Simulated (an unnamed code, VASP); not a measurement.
## One calculation of Cl, two programs

INCAR

```
SYSTEM = Cl
PREC = Accurate ; ENCUT = 520
EDIFF = 1E-7 ; ISMEAR = -1
SIGMA = 0.1 ; LREAL = .FALSE.
LASPH = .TRUE. ; NELM = 100
ALGO = Normal ; ISIF = 2
LWAVE = .FALSE. ; LCHARG = .TRUE.
GGA = PE ; LELF = .TRUE.
LVHAR = .TRUE. ; NBANDS = 14
```

KPOINTS

```
Automatic mesh
0
G
  11 11 11
  0 0 0
```

POSCAR

```
Cl
1.0
    0.0000000000      2.3877148599      2.3877148599
    2.3877148599      0.0000000000      2.3877148599
    2.3877148599      2.3877148599      0.0000000000
Cl
2
Direct
   -0.1250000000     -0.1250000000     -0.1250000000
    0.1250000000      0.1250000000      0.1250000000
```

Input for the unnamed code:

```yaml
crystal:
  lattice:
    - [0.0, 2.3877148599, 2.3877148599]
    - [2.3877148599, 0.0, 2.3877148599]
    - [2.3877148599, 2.3877148599, 0.0]
  atoms:
    - { symbol: Cl, position: [-0.125, -0.125, -0.125] }
    - { symbol: Cl, position: [0.125, 0.125, 0.125] }
kpoints:
  mp_grid: { grid: [11, 11, 11] }
scf:
  occupations: { method: fermi_dirac, width: 0.1 }
hamiltonian:
  xc: pbe
  pseudopotentials: { kind: all_electron, datasets: crystal }
output:
  forces: true
  stress: true
  eigenvalues: true
```

Change from the starting cell: volume scaled by 0.4, crystal datasets.

Alike in both runs: task single point; functional PBE; k mesh 11 × 11 × 11; occupations fermi-dirac, width 0.1 eV; no spin polarisation.

|  | VASP | unnamed code |
| --- | --- | --- |
| version | VASP 6.6.1 | unnamed code |
| potentials or method | VASP PAW PBE potentials, release 64 (Cl), cutoff 520 eV | all-electron PAW with datasets made for the crystal, scalar-relativistic |

|  | VASP | unnamed code | unnamed code less VASP |
| --- | --- | --- | --- |
| pressure (GPa) | 100.1 | 100.3 | +0.22 |

Both programs put the cell under a high pressure, so it lies far from rest at this level. The unnamed code ran all-electron here, and VASP with PAW potentials.

Noted on VASP's run: the cell as given lies far from equilibrium.

How long it took:

|  | unnamed code | VASP |
| --- | --- | --- |
| wall time | 4.3 s | not given |
| run on | 1 thread | 1 core |
| processor | Arm Neoverse V1 | Intel Xeon Platinum 8375C (Ice Lake) |
| launch command | `dft run input.yaml --threads 1 --pin off --max-ram 2048MiB --backend cpu --events-out ev --progress --plain --runs-dir out` | `mpirun -np 1 vasp_std > vasp.out` |

Each run was timed once on a shared host, so it is rough. A run may also have computed things that aren't shown. The unnamed code was a development build. These times show the scale of the cost.
